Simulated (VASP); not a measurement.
# AlN (F-43m) in VASP: a series of runs, part 2 of 2

VASP 6.6.1.

### 4 Single point, r2SCAN

Contents of POSCAR:

```
AlN
1.0
    0.0000000000      2.1848764127      2.1848764127
    2.1848764127      0.0000000000      2.1848764127
    2.1848764127      2.1848764127      0.0000000000
Al N
1 1
Direct
    0.0000000000      0.0000000000      0.0000000000
    0.2500000000      0.2500000000      0.2500000000
```

Contents of INCAR.step1:

```
SYSTEM = AlN
PREC = Accurate ; ENCUT = 660
ISMEAR = 0 ; SIGMA = 0.01
LREAL = .False. ; LASPH = .True.
NELM = 120 ; NBANDS = 11
GGA = PE ; ALGO = Normal
EDIFF = 1E-5 ; LWAVE = .True.
LCHARG = .False. ; GGA_COMPAT = .False.
```

Contents of INCAR.step2:

```
SYSTEM = AlN
PREC = Accurate ; ENCUT = 660
EDIFF = 1E-6 ; ISMEAR = 0
SIGMA = 0.01 ; LREAL = .False.
LASPH = .True. ; NELM = 120
ALGO = Normal ; ISIF = 2
LWAVE = .False. ; LCHARG = .False.
METAGGA = R2SCAN ; LMIXTAU = .True.
NBANDS = 11 ; ISTART = 1
GGA_COMPAT = .False.
```

Contents of KPOINTS:

```
regular mesh
0
Gamma
  4 4 4
  0 0 0
```

Potentials or basis: VASP PAW PBE potentials, release 64 (Al, N).

Command:

```
cat potpaw_PBE.64/Al/POTCAR potpaw_PBE.64/N/POTCAR > POTCAR
cp INCAR.step1 INCAR
mpirun -np 1 vasp_std > vasp.out
cp INCAR.step2 INCAR
mpirun -np 1 vasp_std > vasp.out
```

OUTCAR:

```text
SYSTEM = AlN
   PREC = Accurate
   ENCUT = 660
   EDIFF = 1E-6
   ISMEAR = 0
   LREAL = .False.
   LASPH = .True.
   NELM = 120
   ISIF = 2
   METAGGA = R2SCAN
   ISTART = 1

 ion  position               nearest neighbor table
   1  0.000  0.000  0.000-   2 1.89   2 1.89   2 1.89   2 1.89
   2  0.250  0.250  0.250-   1 1.89   1 1.89   1 1.89   1 1.89

  LATTYP: Found a face centered cubic cell.
 ALAT       =     4.3697528254

  Lattice vectors:

 A1 = (   0.0000000000,   2.1848764127,   2.1848764127)
 A2 = (   2.1848764127,   0.0000000000,   2.1848764127)
 A3 = (   2.1848764127,   2.1848764127,   0.0000000000)

Analysis of symmetry for initial positions (statically):
=====================================================================
 Subroutine PRICEL returns:
 Original cell was already a primitive cell.

 Routine SETGRP: Setting up the symmetry group for a
 face centered cubic supercell.

 Subroutine GETGRP returns: Found 24 space group operations
 (whereof 24 operations were pure point group operations)
 out of a pool of 48 trial point group operations.

The static configuration has the point symmetry T_d .

Analysis of symmetry for dynamics (positions and initial velocities):
=====================================================================
 Subroutine PRICEL returns:
 Original cell was already a primitive cell.

 Routine SETGRP: Setting up the symmetry group for a
 face centered cubic supercell.

 Subroutine GETGRP returns: Found 24 space group operations
 (whereof 24 operations were pure point group operations)
 out of a pool of 48 trial point group operations.

The dynamic configuration has the point symmetry T_d .

 Subroutine INISYM returns: Found 24 space group operations
 (whereof 24 operations are pure point group operations),
 and found     1 'primitive' translations

----------------------------------------------------------------------------------------

                                     Primitive cell

  volume of cell :      20.8598

  direct lattice vectors                    reciprocal lattice vectors
     0.000000000  2.184876413  2.184876413    -0.228845896  0.228845896  0.228845896
     2.184876413  0.000000000  2.184876413     0.228845896 -0.228845896  0.228845896
     2.184876413  2.184876413  0.000000000     0.228845896  0.228845896 -0.228845896

  length of vectors
     3.089881855  3.089881855  3.089881855     0.396372719  0.396372719  0.396372719

  position of ions in fractional coordinates (direct lattice)
     0.000000000  0.000000000  0.000000000
     0.250000000  0.250000000  0.250000000

  ion indices of the primitive-cell ions
   primitive index   ion index
                 1           1
                 2           2

----------------------------------------------------------------------------------------

 KPOINTS: regular mesh

Automatic generation of k-mesh.
 Grid dimensions read from file:
 generate k-points for:    4    4    4

 Generating k-lattice:

  Cartesian coordinates                     Fractional coordinates (reciprocal lattice)
    -0.057211474  0.057211474  0.057211474     0.250000000  0.000000000  0.000000000
     0.057211474 -0.057211474  0.057211474     0.000000000  0.250000000  0.000000000
     0.057211474  0.057211474 -0.057211474     0.000000000  0.000000000  0.250000000

  Length of vectors
     0.099093180  0.099093180  0.099093180

  Shift w.r.t. Gamma in fractional coordinates (k-lattice)
     0.000000000  0.000000000  0.000000000

 Subroutine IBZKPT returns following result:
 ===========================================

 Found      8 irreducible k-points:

 Following reciprocal coordinates:
            Coordinates               Weight
  0.000000  0.000000  0.000000      1.000000
  0.250000  0.000000  0.000000      8.000000
  0.500000  0.000000  0.000000      4.000000
  0.250000  0.250000  0.000000      6.000000
  0.500000  0.250000  0.000000     24.000000
 -0.250000  0.250000  0.000000     12.000000
  0.500000  0.500000  0.000000      3.000000
 -0.250000  0.500000  0.250000      6.000000
   k-points           NKPTS =      8   k-points in BZ     NKDIM =      8   number of bands    NBANDS=     11
   number of dos      NEDOS =    301   number of ions     NIONS =      2
   total plane-waves  NPLWV =  21952
   dimension x,y,z NGX =    28 NGY =   28 NGZ =   28
   dimension x,y,z NGXF=    56 NGYF=   56 NGZF=   56
   ions per type =               1   1
   NGX,Y,Z   is equivalent  to a cutoff of  15.06, 15.06, 15.06 a.u.
   NGXF,Y,Z  is equivalent  to a cutoff of  30.13, 30.13, 30.13 a.u.
 SYSTEM =  AlN
   PREC   = accura    normal or accurate (medium, high low for compatibility)
   ISTART =      1    job   : 0-new  1-cont  2-samecut
   ICHARG =      0    charge: 1-file 2-atom 10-const
   ISPIN  =      1    spin polarized calculation?
   LNONCOLLINEAR =      F non collinear calculations
   LSORBIT =      F    spin-orbit coupling
   LASPH  =      T    aspherical Exc in radial PAW
   ENCUT  =  660.0 eV  48.51 Ry    6.96 a.u.   6.47  6.47  6.47*2*pi/ulx,y,z
   NELM   =    120;   NELMIN=  2; NELMDL=  0     # of ELM steps
   EDIFF  = 0.1E-05   stopping-criterion for ELM
   LREAL  =      F    real-space projection
   EDIFFG = 0.1E-04   stopping-criterion for IOM
   NSW    =      0    number of steps for IOM
   IBRION =     -1    ionic relax: 0-MD 1-quasi-New 2-CG
   NFREE  =      0    steps in history (QN), initial steepest desc. (CG)
   ISIF   =      2    stress and relaxation
   ISYM   =      2    0-nonsym 1-usesym 2-fastsym
   POTIM  = 0.5000    time-step for ionic-motion
   TEBEG  =    0.0;   TEEND  =   0.0 temperature during run
   PSTRESS=    0.0 pullay stress
   NELECT =       8.0000    total number of electrons
   NUPDOWN=      -1.0000    fix difference up-down
   EMIN   =  10.00;   EMAX   =-10.00  energy-range for DOS
   EFERMI =   0.00;   METHOD = LEGACY
   ISMEAR =     0;   SIGMA  =   0.01  broadening in eV -4-tet -1-fermi 0-gaus
   EFERMI_NEDOS =   21; number of points for ismear=-14 and -15
   IALGO  =     38    algorithm
   IMIX   =      4    mixing-type and parameters
     AMIX     =   0.40;   BMIX     =  1.00
     AMIX_MAG =   1.60;   BMIX_MAG =  1.00
  volume/ion in A,a.u.               =      10.43        70.38
  Fermi-wavevector in a.u.,A,eV,Ry     =   1.189418  2.247675 19.248378  1.414716
  Thomas-Fermi vector in A             =   2.325526
   LORBIT       =      0    0 simple, 1 ext, 2 COOP (PROOUT), +10 PAW based schemes
   METAGGA = R2SCAN    functional components
   LHFCALC =     F    Hartree Fock is set to
   AEXX    =    0.0000 exact exchange contribution
   IVDW    =     0    specifies the selected vdW correction
   LEPSILON=     F    determine dielectric tensor
   LRPA    =     F    only Hartree local field effects (RPA)
 non-spin polarized calculation
 Gauss-broadening in eV      SIGMA  =   0.01
  energy-cutoff  :      660.00
  volume of cell :       20.86
 maximum number of plane-waves:       821
 NGX is ok and might be reduce to    28

 number of electron       7.9999999 magnetization

 Free energy of the ion-electron system (eV)
  ---------------------------------------------------
  ext. energy  EPLUGINS =         0.00000000
  ---------------------------------------------------
  free energy    TOTEN  =       -19.14661717 eV

  energy without entropy =      -19.14661717  energy(sigma->0) =      -19.14661717

 E-fermi :   5.8527     XC(G=0): -11.4062

 val. band max:        5.7073661410   @ k =   0.0000   0.0000   0.0000
 cond. band min:       9.6180382202   @ k =   0.5000   0.5000   0.0000
 fundamental gap:      3.9106720792
 Fermi energy:         5.8527090488

 k-point     1 :       0.0000    0.0000    0.0000
  band No.  band energies     occupation
      1     -10.0322      2.00000
      2       5.7074      2.00000
      3       5.7074      2.00000
      4       5.7074      2.00000
      5      10.5773      0.00000
      6      19.1951      0.00000
      7      19.1951      0.00000
      8      19.1951      0.00000
      9      24.2098      0.00000
     10      24.2098      0.00000
     11      25.9167      0.00000
[... 85 lines left out ...]
 k-point     8 :      -0.2500    0.5000    0.2500
  band No.  band energies     occupation
      1      -7.3385      2.00000
      2       1.9181      2.00000
      3       2.2093      2.00000
      4       3.0242      2.00000
      5      12.4001      0.00000
      6      18.0428      0.00000
      7      18.5534      0.00000
      8      18.9800      0.00000
      9      24.1774      0.00000
     10      25.7729      0.00000
     11      32.1868      0.00000

------------------------ aborting loop because EDIFF is reached ----------------------------------------

  FORCE on cell =-STRESS in cart. coord.  units (eV):
  Direction    XX          YY          ZZ          XY          YZ          ZX
  --------------------------------------------------------------------------------------
  -------------------------------------------------------------------------------------
  Total       -0.0401920     -0.0401920     -0.0401920     -0.0000000     -0.0000000      0.0000000
  in kB       -3.0870212     -3.0870212     -3.0870212     -0.0000000     -0.0000000      0.0000000
  external PRESSURE =      -3.0870212 kB  Pullay stress =       0.0000000 kB

 VOLUME and BASIS-vectors are now :
 -----------------------------------------------------------------------------
  energy-cutoff  :      660.00
  volume of cell :       20.86
      direct lattice vectors                 reciprocal lattice vectors
     0.000000000  2.184876413  2.184876413    -0.228845896  0.228845896  0.228845896
     2.184876413  0.000000000  2.184876413     0.228845896 -0.228845896  0.228845896
     2.184876413  2.184876413  0.000000000     0.228845896  0.228845896 -0.228845896

 POSITION                                       TOTAL-FORCE (eV/Angst)
 -----------------------------------------------------------------------------------
      0.00000      0.00000      0.00000         0.000000      0.000000      0.000000
      1.09244      1.09244      1.09244        -0.000000     -0.000000     -0.000000
 -----------------------------------------------------------------------------------
    total drift:                                0.000000      0.000000      0.000000

  FREE ENERGIE OF THE ION-ELECTRON SYSTEM (eV)
  ---------------------------------------------------
  free  energy   TOTEN  =       -19.1466171706 eV

  energy  without entropy=      -19.1466171706  energy(sigma->0) =      -19.14661717
```

Wall time 31 s (1 thread of Intel Xeon 8481C, shared host); peak memory 0.15 GiB.

What came out:

* Free energy: -19.1466 eV
* Pressure: -0.3 GPa
* Band gap on the k mesh: 3.91 eV (least direct gap 4.87 eV)

Levels at points of the mesh, in eV from the valence-band top:
```
           k point  band 1  band 2  band 3  band 4  band 5  band 6  band 7  band 8  band 9
(0.00, 0.00, 0.00)  -15.74    0.00    0.00    0.00    4.87   13.49   13.49   13.49   18.50
(0.50, 0.00, 0.00)  -13.73   -5.90   -0.49   -0.49    8.18   10.80   11.91   11.91   19.29
(0.50, 0.50, 0.00)  -13.10   -4.96   -1.81   -1.81    3.91    9.45   15.18   16.92   16.92
```

Caveat: the k points lie up to 0.62 Å⁻¹ apart; the structure was generated, so it needn't be the stable form of AlN; the PAW data sets were made with another functional, which shifts forces and pressure a little. A k mesh can miss the band edges.

### 5 Single point, LDA

Contents of INCAR:

```
PREC     = Accurate       # precision mode
ENCUT    = 600            # plane-wave cutoff, eV
EDIFF    = 1E-6           # SCF threshold, eV
ISMEAR   = 0              # smearing method
SIGMA    = 0.01           # smearing width, eV
LREAL    = False          # projectors in reciprocal space
LASPH    = True           # aspherical terms in the spheres
NELM     = 120            # most SCF steps
ALGO     = Normal         # electronic algorithm
ISIF     = 2              # what is computed and relaxed
LWAVE    = False          # write WAVECAR
LCHARG   = False          # write CHGCAR
GGA      = CA             # functional
NBANDS   = 11             # bands
GGA_COMPAT= False
```

Contents of KPOINTS:

```
Automatic mesh
0
Gamma
  4 4 4
```

POSCAR is that of step 4.

Potentials or basis: VASP PAW LDA potentials, release 64 (Al, N).

Command:

```
cat potpaw_LDA.64/Al/POTCAR potpaw_LDA.64/N/POTCAR > POTCAR
mpirun -np 1 vasp_std > vasp.out
```

It took 2.5 s on 1 thread of Intel Xeon 8481C, shared host; peak memory 0.13 GiB.

Results (log left out):

| Property | Result |
| --- | --- |
| Free energy | -16.3347 eV |
| Pressure | -3.3 GPa |
| Band gap on the k mesh | 3.19 eV (least direct gap 4.21 eV) |

Levels at points of the mesh, in eV from the valence-band top:
```
           k point  band 1  band 2  band 3  band 4  band 5  band 6  band 7  band 8
(0.00, 0.00, 0.00)  -14.83    0.00    0.00    0.00    4.21   12.29   12.29   12.29
(0.50, 0.00, 0.00)  -12.70   -5.92   -0.49   -0.49    7.24    9.74   10.93   10.93
(0.50, 0.50, 0.00)  -12.04   -4.97   -1.80   -1.80    3.19    8.37   13.73   15.46
```

Caveat: the k points lie up to 0.62 Å⁻¹ apart; the structure was generated, so it needn't be the stable form of AlN.

### 6 Single point, r2SCAN

POSCAR is that of step 5.

Contents of INCAR.step1:

```
ALGO = Normal ; EDIFF = 1E-5
ENCUT = 660 ; GGA = PE
GGA_COMPAT = False ; ISMEAR = 0
ISYM = 0 ; LASPH = True
LCHARG = False ; LREAL = False
LWAVE = True ; NBANDS = 11
NELM = 120 ; PREC = Accurate
SIGMA = 0.01
```

Contents of INCAR.step2:

```
ALGO = Normal ; EDIFF = 1E-6
ENCUT = 660 ; GGA_COMPAT = False
ISIF = 2 ; ISMEAR = 0
ISTART = 1 ; ISYM = 0
LASPH = True ; LCHARG = False
LMIXTAU = True ; LREAL = False
LWAVE = False ; METAGGA = R2SCAN
NBANDS = 11 ; NELM = 120
PREC = Accurate ; SIGMA = 0.01
```

Contents of KPOINTS:

```
Automatic mesh
0
Gamma
  8 8 8
  0.5 0.5 0.5
```

Potentials or basis: VASP PAW PBE potentials, release 64 (Al, N).

Command:

```
cat potpaw_PBE.64/Al/POTCAR potpaw_PBE.64/N/POTCAR > POTCAR
cp INCAR.step1 INCAR
mpirun -np 1 vasp_std > vasp.out
cp INCAR.step2 INCAR
mpirun -np 1 vasp_std > vasp.out
```

It took 17 min on 1 thread of Intel Xeon 8481C, shared host; peak memory 0.42 GiB.

The run converged. Its results:

| Property | Result |
| --- | --- |
| Free energy | -19.1788 eV |
| Pressure | -0.3 GPa |
| Band gap on the k mesh | 4.19 eV (least direct gap 5.19 eV) |

Levels at points of the mesh, in eV from the valence-band top:
| k point | band 2 | band 3 | band 4 | band 5 | band 6 | band 7 |
| --- | --- | --- | --- | --- | --- | --- |
| (0.06, 0.06, 0.06) | -0.32 | 0.00 | 0.00 | 5.19 | 13.37 | 13.60 |

Caveat: the structure was generated, so it needn't be the stable form of AlN; the PAW data sets were made with another functional, which shifts forces and pressure a little; a shifted mesh leaves out Γ, where band edges can lie. A k mesh can miss the band edges.

### 7 The runs side by side

| level | potentials or basis | k mesh | cutoff (eV) | grid for exact exchange (PRECFOCK) | share of exact exchange | screening parameter | gap on the mesh (eV) | pressure (GPa) |
| --- | --- | --- | --- | --- | --- | --- | --- | --- |
| PBE-based screened hybrid with 20 % exact exchange | VASP PAW PBE potentials, release 64 (Al, N) | 4 × 4 × 4 | 520 | Normal | 0.2 | 0.2078 1/Å | 4.29 | 0.2 |
| PBE-based screened hybrid with 10 % exact exchange | VASP PAW PBE potentials, release 64 (Al, N) | 4 × 4 × 4 | 520 | Normal | 0.1 | 0.3 1/Å | 3.70 | 2.4 |
| r2SCAN | VASP PAW PBE potentials, release 64 (Al, N) | 4 × 4 × 4 | 660 | - | - | - | 3.91 | -0.3 |
| LDA | VASP PAW LDA potentials, release 64 (Al, N) | 4 × 4 × 4 | 600 | - | - | - | 3.19 | -3.3 |
| r2SCAN | VASP PAW PBE potentials, release 64 (Al, N) | 8 × 8 × 8, shifted | 660 | - | - | - | 4.19 | -0.3 |

Alike in all rows: task single point; no spin polarisation; cell as given; smearing gaussian 0.01 eV.

Caveats: some runs use coarse meshes; the structure was generated, so it needn't be the stable form of AlN; the PAW data sets were made with another functional, which shifts forces and pressure a little (at least some runs); a shifted mesh leaves out Γ, where band edges can lie (at least some runs).

Absolute energies hang on the potentials; compare differences alone.
